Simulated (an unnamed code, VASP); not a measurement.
# P in VASP and in the unnamed code

File INCAR:

```
ALGO = Normal ; EDIFF = 1E-7
ENCUT = 520 ; GGA = PS
ISIF = 2 ; ISMEAR = 0
IVDW = 12 ; LASPH = T
LCHARG = F ; LREAL = F
LWAVE = F ; NBANDS = 8
NELM = 80 ; PREC = Accurate
SIGMA = 0.15
```

KPOINTS

```
k-points
0
Gamma
  12 12 12
```

POSCAR

```
P
1.0
    4.1447177117      0.0000000000      0.0000000000
    0.0000000000      4.1447177117      0.0000000000
    0.0000000000      0.0000000000      4.3780000000
P
1
Direct
    0.0000000000      0.0000000000      0.0000000000
```

Input for the unnamed code:

```yaml
crystal:
  lattice:
    - [4.1447177117, 0.0, 0.0]
    - [0.0, 4.1447177117, 0.0]
    - [0.0, 0.0, 4.378]
  atoms:
    - { symbol: P, position: [0.0, 0.0, 0.0] }
basis:
  ecutwfc: 420
kpoints:
  mp_grid: { grid: [12, 12, 12] }
hamiltonian:
  xc: pbesol
  dispersion: d3bj
scf:
  occupations: { method: gaussian, width: 0.15 }
output:
  forces: true
  stress: true
  eigenvalues: true
```

Change from the starting cell: strain -0.030 along x and y, +0.000 along z, atoms carried along.

Alike in both runs: task single point; functional PBEsol; dispersion D3(BJ); k mesh 12 × 12 × 12; occupations gaussian, width 0.15 eV; no spin polarisation.

|  | VASP | unnamed code |
| --- | --- | --- |
| version | VASP 6.6.1 | unnamed code |
| potentials or method | VASP PAW PBE potentials, release 64 (P) | scalar-relativistic, plane waves, PAW |
| plane-wave cutoff (eV) | 520 | 420 |
| valence electrons in the cell | 5 | 5 |

|  | VASP | unnamed code | unnamed code less VASP |
| --- | --- | --- | --- |
| gap on the k mesh at the Fermi level (eV) | none | none | - |
| pressure (GPa) | -4.6 | -4.6 | +0.01 |
| traceless stress, the component that is largest in VASP (GPa) | 0.68 | 0.68 | 0.000 |

VASP's potentials were made for PBE, not for PBEsol. A gap of «none» marks a metal or a gap that the smearing closes.

Cost of the runs:

|  | VASP | unnamed code |
| --- | --- | --- |
| wall time | not given | 4.9 s |
| run on | 1 core | 1 thread |
| processor | Intel Xeon 6975P-C (Granite Rapids) | Arm Neoverse V2 |
| launch command | `mpirun -np 1 vasp_std > vasp.out` | `dft run input.yaml --threads 1 --pin off --max-ram 2560MiB --backend cpu --events-out ev --progress --plain --runs-dir out` |

Each run was timed once on a host shared with other jobs, which can slow it. A time includes anything else that the run computed. The unnamed code was a development build. These times show the scale of the cost.
